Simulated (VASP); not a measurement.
**Li3H3N2: single point with LDA**

Crystal: Li3H3N2.

```xyz
8
Lattice="3.7295 0.0000 0.0000 0.0000 3.4605 0.0000 -0.1639 0.0000 5.1408" Properties=species:S:1:pos:R:3 pbc="T T T"
Li    1.5842    0.0000    3.9135
Li    3.4780    1.7302    3.5135
Li    2.2178    0.0000    1.6436
H     0.1309    0.7934    0.4775
H     1.0640    1.7302    1.8879
H     0.1309    2.6671    0.4775
N     3.3797    0.0000    5.0364
N     1.7015    1.7302    2.7088
```

| Item | Value |
| --- | --- |
| Program | VASP 6.6.1 |
| Task | single point |
| Functional | LDA |
| Potentials or basis | VASP PAW LDA potentials, release 64 (Li_sv, H_h, N_h) |
| Cutoff | 1330 eV |
| k mesh | 5 × 5 × 4 |
| Occupations | gaussian, width 0.01 eV |
| Spin | no spin polarisation |

- Pressure: -4.3 GPa
- Largest force: 0.258 eV/Å
- Band gap on the k mesh: 1.89 eV (least direct gap 2.00 eV)

Forces in eV/Å, atoms in the order of the input:
```
Li   0.054  0.000 -0.022
Li  -0.056  0.000 -0.052
Li  -0.013  0.000  0.101
H    0.005  0.157 -0.017
H   -0.053  0.000 -0.051
H    0.005 -0.157 -0.017
N   -0.120  0.000 -0.129
N    0.176  0.000  0.189
```

Stress tensor (GPa, compression positive):
```
-4.50  0.00  0.46
 0.00 -4.47  0.00
 0.46  0.00 -3.97
```

Levels at points of the mesh, in eV from the valence-band top:
```tsv
k point	band 8	band 9	band 10	band 11	band 12	band 13	band 14	band 15
(0.00, 0.00, 0.00)	-2.80	-1.82	-0.17	-0.11	1.89	3.79	7.11	8.23
(0.00, 0.00, 0.50)	-3.86	-1.71	-0.59	-0.25	3.02	4.90	6.64	7.60
```

Wall time 120 s on 1 thread of AMD EPYC 9R45 96-Core Processor (Zen 5) (shared host), peak memory 0.34 GiB.

Caveat: the cell stands under tension. A k mesh can miss the band edges.
